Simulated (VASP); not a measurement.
YN (scan), 2 atoms in the cell. It takes space group I4/mmm (No. 139, tetragonal). Conventional cell: a = 3.496 Å, b = 3.496 Å, c = 4.877 Å, α = 90.00°, β = 90.00°, γ = 90.00°. Within 3.2 Å of Y (site symmetry 4/mmm) lie 6 N at 2.44 to 2.47 Å. N (site symmetry 4/mmm) has 6 Y at 2.44 to 2.47 Å within 3.2 Å.  This cell differs from its parent crystal: strained cell.

| Property | Result |
| --- | --- |
| Program | VASP 6.6.1 |
| Task | single point |
| Functional | r2SCAN |
| Potentials or basis | VASP PAW PBE potentials, release 64 (Y_sv, N) |
| Cutoff | 660 eV |
| k mesh | 10 × 10 × 10 |
| Occupations | gaussian, width 0.02 eV |
| Spin | no spin polarisation |
| Dipole correction | no |
| Further INCAR settings | ALGO = Normal; EDIFF = 1e-06; NBANDS = 15 |

Potentials or basis: VASP PAW PBE potentials, release 64 (Y_sv, N).

Command:

```sh
$ cat potpaw_PBE.64/Y_sv/POTCAR potpaw_PBE.64/N/POTCAR > POTCAR
$ cp INCAR.step1 INCAR
$ mpirun -np 1 vasp_std > vasp.out
$ cp INCAR.step2 INCAR
$ mpirun -np 1 vasp_std > vasp.out
```

Hardware: 1 thread of Intel Xeon 6975P-C, with other jobs on the host.

Q: How long does it take, and how much memory?

A: It took 4.2 min on 1 thread of Intel Xeon 6975P-C, on a shared host, peak memory 0.24 GiB. Counts: k points 102.
